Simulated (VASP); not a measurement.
# MnO2 (P4_2/mnm) in VASP: a series of runs

The runs below take MnO2 through single point, with PBE.

Program: VASP 6.6.1. These are calculated values, not measurements. Logs are shortened: lines on timing, memory, paths and dates and some standing lists are left out, and cuts for length are marked.

## (1) The cell of the first run

The structure is tetragonal, space group P4_2/mnm (No. 136). Conventional cell: a = 4.400 Å, b = 4.400 Å, c = 2.752 Å, α = 90.00°, β = 90.00°, γ = 90.00°. Within 2.4 Å of Mn (site symmetry mmm) lie 6 O at 1.84 to 1.90 Å. Within 2.5 Å of O (site symmetry m2m) lie 3 Mn at 1.84 to 1.90 Å and 1 O at 2.43 Å.

## (2) Single point, PBE, collinear spin, ferromagnetic start

INCAR reads:

```
PREC = Accurate
ENCUT = 520
EDIFF = 1E-7
ISMEAR = -1
SIGMA = 0.05
LREAL = False
LASPH = True
NELM = 150
ALGO = Normal
ISIF = 2
LWAVE = False
LCHARG = False
ISPIN = 2
MAGMOM = 4 4 0 0 0 0
LORBIT = 11
LMAXMIX = 4
GGA = PE
NBANDS = 38
```

KPOINTS reads:

```
regular mesh
0
Gamma
  5 5 8
```

POSCAR reads:

```
MnO2
1.0
    4.4004184607      0.0000000000      0.0000000000
    0.0000000000      4.4004184607      0.0000000000
    0.0000000000      0.0000000000      2.7523948224
Mn O
2 4
Direct
    0.5000000000      0.5000000000      0.5000000000
    0.0000000000      0.0000000000      0.0000000000
    0.8049161500      0.1950838500      0.5000000000
    0.6950838500      0.6950838500      0.0000000000
    0.1950838500      0.8049161500      0.5000000000
    0.3049161500      0.3049161500      0.0000000000
```

Potentials or basis: VASP PAW PBE potentials, release 64 (Mn_pv, O).

Started as:

```bash
cat potpaw_PBE.64/Mn_pv/POTCAR potpaw_PBE.64/O/POTCAR > POTCAR
mpirun -np 1 vasp_std > vasp.out
```

OUTCAR:

```text
PREC = Accurate
   ENCUT = 520
   EDIFF = 1E-7
   ISMEAR = -1
   LREAL = False
   LASPH = True
   NELM = 150
   ISIF = 2
   ISPIN = 2
   LORBIT = 11
   GGA = PE

 ion  position               nearest neighbor table
   1  0.500  0.500  0.500-   4 1.84   6 1.84   4 1.84   6 1.84   5 1.90   3 1.90
   2  0.000  0.000  0.000-   3 1.84   5 1.84   3 1.84   5 1.84   4 1.90   6 1.90
   3  0.805  0.195  0.500-   2 1.84   2 1.84   1 1.90
   4  0.695  0.695  0.000-   1 1.84   1 1.84   2 1.90
   5  0.195  0.805  0.500-   2 1.84   2 1.84   1 1.90
   6  0.305  0.305  0.000-   1 1.84   1 1.84   2 1.90

  LATTYP: Found a simple tetragonal cell.
 ALAT       =     4.4004184607
 C/A-ratio  =     0.6254847913

  Lattice vectors:

 A1 = (   4.4004184607,   0.0000000000,   0.0000000000)
 A2 = (   0.0000000000,   4.4004184607,   0.0000000000)
 A3 = (   0.0000000000,   0.0000000000,   2.7523948224)

Analysis of symmetry for initial positions (statically):
=====================================================================
 Subroutine PRICEL returns:
 Original cell was already a primitive cell.

 Routine SETGRP: Setting up the symmetry group for a
 simple tetragonal supercell.

 Subroutine GETGRP returns: Found 16 space group operations
 (whereof  8 operations were pure point group operations)
 out of a pool of 16 trial point group operations.

The static configuration has the point symmetry D_2h.
 The point group associated with its full space group is D_4h.

Analysis of symmetry for dynamics (positions and initial velocities):
=====================================================================
 Subroutine PRICEL returns:
 Original cell was already a primitive cell.

 Routine SETGRP: Setting up the symmetry group for a
 simple tetragonal supercell.

 Subroutine GETGRP returns: Found 16 space group operations
 (whereof  8 operations were pure point group operations)
 out of a pool of 16 trial point group operations.

The dynamic configuration has the point symmetry D_2h.
 The point group associated with its full space group is D_4h.

Analysis of structural, dynamic, and magnetic symmetry:
=====================================================================
 Subroutine PRICEL returns:
 Original cell was already a primitive cell.

 Routine SETGRP: Setting up the symmetry group for a
 simple tetragonal supercell.

 Subroutine GETGRP returns: Found 16 space group operations
 (whereof  8 operations were pure point group operations)
 out of a pool of 16 trial point group operations.

The overall configuration has the point symmetry D_2h.
 The point group associated with its full space group is D_4h.

 Subroutine INISYM returns: Found 16 space group operations
 (whereof  8 operations are pure point group operations),
 and found     1 'primitive' translations

----------------------------------------------------------------------------------------

                                     Primitive cell

  volume of cell :      53.2965

  direct lattice vectors                    reciprocal lattice vectors
     4.400418461  0.000000000  0.000000000     0.227251115  0.000000000  0.000000000
     0.000000000  4.400418461  0.000000000     0.000000000  0.227251115  0.000000000
     0.000000000  0.000000000  2.752394822     0.000000000  0.000000000  0.363319968

  length of vectors
     4.400418461  4.400418461  2.752394822     0.227251115  0.227251115  0.363319968

  position of ions in fractional coordinates (direct lattice)
     0.500000000  0.500000000  0.500000000
     0.000000000  0.000000000  0.000000000
     0.804916150  0.195083850  0.500000000
     0.695083850  0.695083850  0.000000000
     0.195083850  0.804916150  0.500000000
     0.304916150  0.304916150  0.000000000

  ion indices of the primitive-cell ions
   primitive index   ion index
                 1           1
                 2           2
                 3           3
                 4           4
                 5           5
                 6           6

----------------------------------------------------------------------------------------

 KPOINTS: regular mesh

Automatic generation of k-mesh.
 Grid dimensions read from file:
 generate k-points for:    5    5    8

 Generating k-lattice:

  Cartesian coordinates                     Fractional coordinates (reciprocal lattice)
     0.045450223  0.000000000  0.000000000     0.200000000  0.000000000  0.000000000
     0.000000000  0.045450223  0.000000000     0.000000000  0.200000000  0.000000000
     0.000000000  0.000000000  0.045414996     0.000000000  0.000000000  0.125000000

  Length of vectors
     0.045450223  0.045450223  0.045414996

  Shift w.r.t. Gamma in fractional coordinates (k-lattice)
     0.000000000  0.000000000  0.000000000

 Subroutine IBZKPT returns following result:
 ===========================================

 Found     30 irreducible k-points:

 Following reciprocal coordinates:
            Coordinates               Weight
  0.000000  0.000000  0.000000      1.000000
  0.200000  0.000000  0.000000      4.000000
  0.400000  0.000000  0.000000      4.000000
  0.200000  0.200000  0.000000      4.000000
  0.400000  0.200000  0.000000      8.000000
  0.400000  0.400000  0.000000      4.000000
[... 16 lines left out ...]
  0.400000  0.200000  0.375000     16.000000
  0.400000  0.400000  0.375000      8.000000
 [... further k-points ...]
   k-points           NKPTS =     30   k-points in BZ     NKDIM =     30   number of bands    NBANDS=     38
   number of dos      NEDOS =    301   number of ions     NIONS =      6
   total plane-waves  NPLWV =  25920
   dimension x,y,z NGX =    36 NGY =   36 NGZ =   20
   dimension x,y,z NGXF=    72 NGYF=   72 NGZF=   40
   ions per type =               2   4
   NGX,Y,Z   is equivalent  to a cutoff of  13.60, 13.60, 12.08 a.u.
   NGXF,Y,Z  is equivalent  to a cutoff of  27.20, 27.20, 24.16 a.u.
 SYSTEM =  unknown system
   PREC   = accura    normal or accurate (medium, high low for compatibility)
   ISTART =      0    job   : 0-new  1-cont  2-samecut
   ICHARG =      2    charge: 1-file 2-atom 10-const
   ISPIN  =      2    spin polarized calculation?
   LNONCOLLINEAR =      F non collinear calculations
   LSORBIT =      F    spin-orbit coupling
   LASPH  =      T    aspherical Exc in radial PAW
   ENCUT  =  520.0 eV  38.22 Ry    6.18 a.u.   8.18  8.18  5.12*2*pi/ulx,y,z
   NELM   =    150;   NELMIN=  2; NELMDL= -5     # of ELM steps
   EDIFF  = 0.1E-06   stopping-criterion for ELM
   LREAL  =      F    real-space projection
   EDIFFG = 0.1E-05   stopping-criterion for IOM
   NSW    =      0    number of steps for IOM
   IBRION =     -1    ionic relax: 0-MD 1-quasi-New 2-CG
   NFREE  =      0    steps in history (QN), initial steepest desc. (CG)
   ISIF   =      2    stress and relaxation
   ISYM   =      2    0-nonsym 1-usesym 2-fastsym
   POTIM  = 0.5000    time-step for ionic-motion
   TEBEG  =    0.0;   TEEND  =   0.0 temperature during run
   PSTRESS=    0.0 pullay stress
   NELECT =      50.0000    total number of electrons
   NUPDOWN=      -1.0000    fix difference up-down
   EMIN   =  10.00;   EMAX   =-10.00  energy-range for DOS
   EFERMI =   0.00;   METHOD = LEGACY
   ISMEAR =    -1;   SIGMA  =   0.05  broadening in eV -4-tet -1-fermi 0-gaus
   EFERMI_NEDOS =   21; number of points for ismear=-14 and -15
   IALGO  =     38    algorithm
   IMIX   =      4    mixing-type and parameters
     AMIX     =   0.40;   BMIX     =  1.00
     AMIX_MAG =   1.60;   BMIX_MAG =  1.00
  volume/ion in A,a.u.               =       8.88        59.94
  Fermi-wavevector in a.u.,A,eV,Ry     =   1.602625  3.028522 34.945301  2.568407
  Thomas-Fermi vector in A             =   2.699416
   LORBIT       =     11    0 simple, 1 ext, 2 COOP (PROOUT), +10 PAW based schemes
   GGA     = PE    functional components
   LHFCALC =     F    Hartree Fock is set to
   AEXX    =    0.0000 exact exchange contribution
   IVDW    =     0    specifies the selected vdW correction
   LEPSILON=     F    determine dielectric tensor
   LRPA    =     F    only Hartree local field effects (RPA)
 spin polarized calculation
  energy-cutoff  :      520.00
  volume of cell :       53.30
 maximum number of plane-waves:      1458
 NGX is ok and might be reduce to    36

 number of electron      49.9999938 magnetization       5.9131155

 Free energy of the ion-electron system (eV)
  ---------------------------------------------------
  ext. energy  EPLUGINS =         0.00000000
  ---------------------------------------------------
  free energy    TOTEN  =       -47.43274288 eV

  energy without entropy =      -47.42438883  energy(sigma->0) =      -47.42856586

 E-fermi :   6.0133     XC(G=0): -12.2431

 val. band max:        5.9753990719   @ k =   0.4000   0.4000   0.0000
 cond. band min:       6.0166756030   @ k =   0.2000   0.2000   0.5000
 fundamental gap:      0.0412765311
 Fermi energy:         6.0132990842

 spin component 1

 k-point     1 :       0.0000    0.0000    0.0000
  band No.  band energies     occupation
      1     -44.7521      1.00000
      2     -44.7440      1.00000
      3     -44.6922      1.00000
      4     -44.6922      1.00000
      5     -44.6330      1.00000
      6     -44.6330      1.00000
[... 29 lines left out ...]
     36      20.4019      0.00000
     37      20.7667      0.00000

 k-point     2 :       0.2000    0.0000    0.0000
  band No.  band energies     occupation
      1     -44.7513      1.00000
      2     -44.7448      1.00000
      3     -44.6909      1.00000
      4     -44.6908      1.00000
      5     -44.6345      1.00000
      6     -44.6344      1.00000
[... 29 lines left out ...]
     36      20.2217      0.00000
     37      20.7907      0.00000
[... 838 lines left out ...]
     36      20.6048      0.00000
     37      21.6724      0.00000

 k-point    24 :       0.4000    0.4000    0.3750
  band No.  band energies     occupation
      1     -44.8936      1.00000
      2     -44.8934      1.00000
      3     -44.6657      1.00000
      4     -44.6653      1.00000
      5     -44.6252      1.00000
      6     -44.6250      1.00000
[... 29 lines left out ...]
     36      19.8289      0.00000
     37      21.5265      0.00000

 [... further k-points ...]

 spin component 2

 k-point     1 :       0.0000    0.0000    0.0000
  band No.  band energies     occupation
      1     -41.8584      1.00000
      2     -41.8584      1.00000
      3     -41.8576      1.00000
      4     -41.8476      1.00000
      5     -41.7199      1.00000
      6     -41.7199      1.00000
[... 29 lines left out ...]
     36      21.2066      0.00000
     37      21.2366      0.00000

 k-point     2 :       0.2000    0.0000    0.0000
  band No.  band energies     occupation
      1     -41.8576      1.00000
      2     -41.8576      1.00000
      3     -41.8566      1.00000
      4     -41.8485      1.00000
      5     -41.7210      1.00000
      6     -41.7209      1.00000
[... 29 lines left out ...]
     36      20.9123      0.00000
     37      21.3103      0.00000
[... 838 lines left out ...]
     36      21.1133      0.00000
     37      22.1575      0.00000

 k-point    24 :       0.4000    0.4000    0.3750
  band No.  band energies     occupation
      1     -42.0219      1.00000
      2     -42.0215      1.00000
      3     -41.8270      1.00000
      4     -41.8267      1.00000
      5     -41.7094      1.00000
      6     -41.7093      1.00000
[... 29 lines left out ...]
     36      20.4544      0.00000
     37      21.8893      0.00000

 [... further k-points ...]

 [bands above 37 left out]

------------------------ aborting loop because EDIFF is reached ----------------------------------------

  FORCE on cell =-STRESS in cart. coord.  units (eV):
  Direction    XX          YY          ZZ          XY          YZ          ZX
  --------------------------------------------------------------------------------------
  -------------------------------------------------------------------------------------
  Total        5.2762684      5.2762684     10.0220309      0.0000000      0.0000000      0.0000000
  in kB      158.6129974    158.6129974    301.2781479      0.0000000      0.0000000      0.0000000
  external PRESSURE =     206.1680476 kB  Pullay stress =       0.0000000 kB

 VOLUME and BASIS-vectors are now :
 -----------------------------------------------------------------------------
  energy-cutoff  :      520.00
  volume of cell :       53.30
      direct lattice vectors                 reciprocal lattice vectors
     4.400418461  0.000000000  0.000000000     0.227251115  0.000000000  0.000000000
     0.000000000  4.400418461  0.000000000     0.000000000  0.227251115  0.000000000
     0.000000000  0.000000000  2.752394822     0.000000000  0.000000000  0.363319968

 POSITION                                       TOTAL-FORCE (eV/Angst)
 -----------------------------------------------------------------------------------
      2.20021      2.20021      1.37620         0.000000     -0.000000      0.000000
      0.00000      0.00000      0.00000         0.000000     -0.000000      0.000000
      3.54197      0.85845      1.37620        -0.395636      0.395636      0.000000
      3.05866      3.05866      0.00000         0.395636      0.395636      0.000000
      0.85845      3.54197      1.37620         0.395636     -0.395636      0.000000
      1.34176      1.34176      0.00000        -0.395636     -0.395636     -0.000000
 -----------------------------------------------------------------------------------
    total drift:                                0.000000      0.000000      0.000000

  FREE ENERGIE OF THE ION-ELECTRON SYSTEM (eV)
  ---------------------------------------------------
  free  energy   TOTEN  =       -47.4327428788 eV

  energy  without entropy=      -47.4243888350  energy(sigma->0) =      -47.42856586

 total charge

# of ion       s       p       d       tot
------------------------------------------
    1        0.375   6.519   4.971  11.866
    2        0.375   6.519   4.971  11.866
    3        1.571   3.493   0.000   5.064
    4        1.571   3.493   0.000   5.064
    5        1.571   3.493   0.000   5.064
    6        1.571   3.493   0.000   5.064
--------------------------------------------------
tot          7.035  27.012   9.943  43.990

 magnetization (x)

# of ion       s       p       d       tot
------------------------------------------
    1        0.016   0.029   2.564   2.609
    2        0.016   0.029   2.564   2.609
    3        0.001   0.118   0.000   0.119
    4        0.001   0.118   0.000   0.119
    5        0.001   0.118   0.000   0.119
    6        0.001   0.118   0.000   0.119
--------------------------------------------------
tot          0.036   0.529   5.128   5.693
```

It took 90 s on 1 thread of Intel Xeon Platinum 8259CL at 2.50GHz (Skylake/Cascade Lake), shared host; peak memory 0.23 GiB.

What came out:

```
Free energy                                           : -47.4327 eV
Pressure                                              : 20.6 GPa
Largest force                                         : 0.560 eV/Å
Net moment                                            : 5.91 μB per cell
Site moments                                          : Mn +2.61; O +0.12 μB
Valence electrons inside the program's atomic spheres : Mn 11.87; O 5.06
```

Forces on the atoms (eV/Å):
```
Mn   0.000  0.000  0.000
Mn   0.000  0.000  0.000
O   -0.396  0.396  0.000
O    0.396  0.396  0.000
O    0.396 -0.396  0.000
O   -0.396 -0.396  0.000
```

Caveat: the stress differs along the axes, from 16 to 30 GPa; semilocal functionals often make such compounds metallic where correlation or magnetic order opens a gap, which also shifts bond lengths; the run started ferromagnetic, and an antiferromagnetic order may lie lower in energy. With open d or f shells a metallic result of PBE can be an artefact of self-interaction; +U or a hybrid may open a gap.

(Continued in part 2 of 2.)
